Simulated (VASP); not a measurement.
Wanted: the native input for a VASP 6.6.1 run.

```
Task                   : single point
Functional             : r2SCAN
Potentials or basis    : VASP PAW PBE potentials, release 64 (W_sv, Se)
Cutoff                 : 550 eV
k mesh                 : 12 × 12 × 2
Occupations            : gaussian, width 0.05 eV
Spin                   : no spin polarisation
Dipole correction      : no
Further INCAR settings : ALGO = Normal; EDIFF = 1e-06; NBANDS = 35
```

System: WSe2, a slab with vacuum.

```
W Se
1.0
     3.36444    0.00000    0.00000
    -1.68222    2.87063    0.00000
     0.00000    0.00000   24.08179
W Se
2 4
Cartesian
  1.6822 0.9569 3.4291
  0.0000 1.9138 20.6527
  0.0000 1.9138 5.0898
  1.6822 0.9569 22.3147
  0.0000 1.9138 1.7671
  1.6822 0.9569 18.9920
```

This cell differs from its parent crystal: strain +0.0150 x Voigt [1, 0, 0, 0, 0, 0].

One way to write it, as run:

POSCAR

```
WSe2
1.0
    3.3644396779      0.0000000000      0.0000000000
   -1.6822198389      2.8706307690      0.0000000000
    0.0000000000      0.0000000000     24.0817853218
W Se
2 4
Direct
    0.6666666667      0.3333333333      0.1423922113
    0.3333333333      0.6666666667      0.8576077887
    0.3333333333      0.6666666667      0.2113531704
    0.6666666667      0.3333333333      0.9266195386
    0.3333333333      0.6666666667      0.0733804614
    0.6666666667      0.3333333333      0.7886468296
```

INCAR.step1

```
SYSTEM = WSe2
PREC = Accurate
ENCUT = 550
ISMEAR = 0
SIGMA = 0.05
LREAL = .False.
LASPH = .True.
NELM = 120
NBANDS = 35
GGA = PE
ALGO = Normal
EDIFF = 1E-5
LWAVE = .True.
LCHARG = .False.
GGA_COMPAT = .False.
```

INCAR.step2

```
SYSTEM = WSe2
PREC = Accurate
ENCUT = 550
EDIFF = 1E-6
ISMEAR = 0
SIGMA = 0.05
LREAL = .False.
LASPH = .True.
NELM = 120
ALGO = Normal
ISIF = 2
LWAVE = .False.
LCHARG = .False.
METAGGA = R2SCAN
LMIXTAU = .True.
NBANDS = 35
ISTART = 1
GGA_COMPAT = .False.
```

KPOINTS

```
Automatic mesh
0
Gamma
  12 12 2
  0 0 0
```

Potentials or basis: VASP PAW PBE potentials, release 64 (W_sv, Se).

Launch:

```console
$ cat potpaw_PBE.64/W_sv/POTCAR potpaw_PBE.64/Se/POTCAR > POTCAR
$ cp INCAR.step1 INCAR
$ mpirun -np 1 vasp_std > vasp.out
$ cp INCAR.step2 INCAR
$ mpirun -np 1 vasp_std > vasp.out
```

Results of the run:

```yaml
Largest_force: 0.124 eV/Å
Band_gap_on_the_k_mesh: 1.47 eV (least direct gap 1.54 eV)
```

Caveat: the cell differs from its parent crystal (strain +0.0150 x Voigt [1, 0, 0, 0, 0, 0]); there is no dipole correction, which matters where the two faces differ; the PAW data sets were made with another functional, which shifts forces and pressure a little; spin-orbit coupling is left out, which moves the levels of the heavy elements.

Run time: 110 min on 1 thread of Oxide Virtual Turin-like Processor, with other jobs on the host, peak memory 0.82 GiB.
